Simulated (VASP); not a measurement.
A run of VASP 6.6.1:

File INCAR:

```
SYSTEM = Re
PREC = Accurate ; ENCUT = 450
EDIFF = 1E-7 ; ISMEAR = 0
SIGMA = 0.1 ; LREAL = .FALSE.
LASPH = .TRUE. ; NELM = 120
ALGO = Normal ; ISIF = 2
LWAVE = .FALSE. ; LCHARG = .FALSE.
LDIPOL = .TRUE. ; IDIPOL = 3
DIPOL = 0.5 0.5 0.500 ; IBRION = 2
NSW = 70 ; EDIFFG = -0.03
GGA_COMPAT = .FALSE. ; NELMIN = 4
NELMDL = -8
```

The input KPOINTS:

```
regular mesh
0
G
  11 11 1
  0 0 0
```

File POSCAR:

```
Re
1.0
    2.7298127531      0.0000000000      0.0000000000
    0.0000000000      2.7298127531      0.0000000000
    0.0000000000      0.0000000000     17.8605382181
Re
3
Selective dynamics
Direct
    0.5000000000      0.5000000000      0.3919254792  F F F
    0.0000000000      0.0000000000      0.5000000000  T T T
    0.5000000000      0.5000000000      0.6080745208  T T T
```

Potentials or basis: VASP PAW LDA potentials, release 64 (Re_sv_GW).

Run with:

```sh
$ cat potpaw_LDA.64/Re_sv_GW/POTCAR > POTCAR
$ mpirun -np 1 vasp_std > vasp.out
```

Hardware: 1 thread of Intel(R) Xeon(R) Platinum 8175M CPU @ 2.50GHz (Skylake/Cascade Lake), with other jobs on the host.

Question: How long does it take, and how much memory?

Answer: It took 11 min on 1 thread of Intel(R) Xeon(R) Platinum 8175M CPU @ 2.50GHz (Skylake/Cascade Lake), on a shared host, peak memory 0.21 GiB. Counts: scf iterations 163, k points 21, ion steps 7.
